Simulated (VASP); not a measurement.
Runs of VASP 6.6.1 on BaSO4. The structure is that of space group F-43m (No. 216), or close to it. The cells are those of the table. 

```csv
cell,gap on the mesh (eV),pressure (GPa),largest force (eV/Å)
"a = 5.013 Å, angles 60.0°, 6 atoms",4.72,11.9,3.28
"a = 5.160 Å, angles 60.0°, 6 atoms",(c),0.2,0.85
"a = 5.300 Å, angles 60.0°, 6 atoms",4.30,(b),0.93
"a = 5.087 Å, angles 60.0°, 6 atoms",4.62,(a),1.97
```

Alike in all rows: task single point; level PBEsol+D3(BJ); potentials or basis VASP PAW PBE potentials, release 64 (Ba_sv, S, O); no spin polarisation; k mesh 4 × 4 × 4; cutoff (eV) 600; smearing gaussian 0.01 eV.

**Question.** Estimate the missing entries.

**Answer.** (a) 5.4; (b) -7.3; (c) 4.52.

Caveats: the PAW data sets were made with another functional, which shifts forces and pressure a little; spin-orbit coupling is left out, which moves the levels of the heavy elements; the cell stands under pressure (at least some runs); the cell stands under tension (at least some runs).

A k mesh can miss the band edges, and the runs leave out spin-orbit coupling on Ba.

Run times: 4 timed runs behind this (PBEsol+D3(BJ) single point; inputs of 6 atoms) took 35 to 74 s of wall time each, on one MPI rank of Intel Xeon (Emerald Rapids) or Intel Xeon 8481C. Launch command: `mpirun -np 1 vasp_std > vasp.out`. The hosts were shared, so the times are rough.
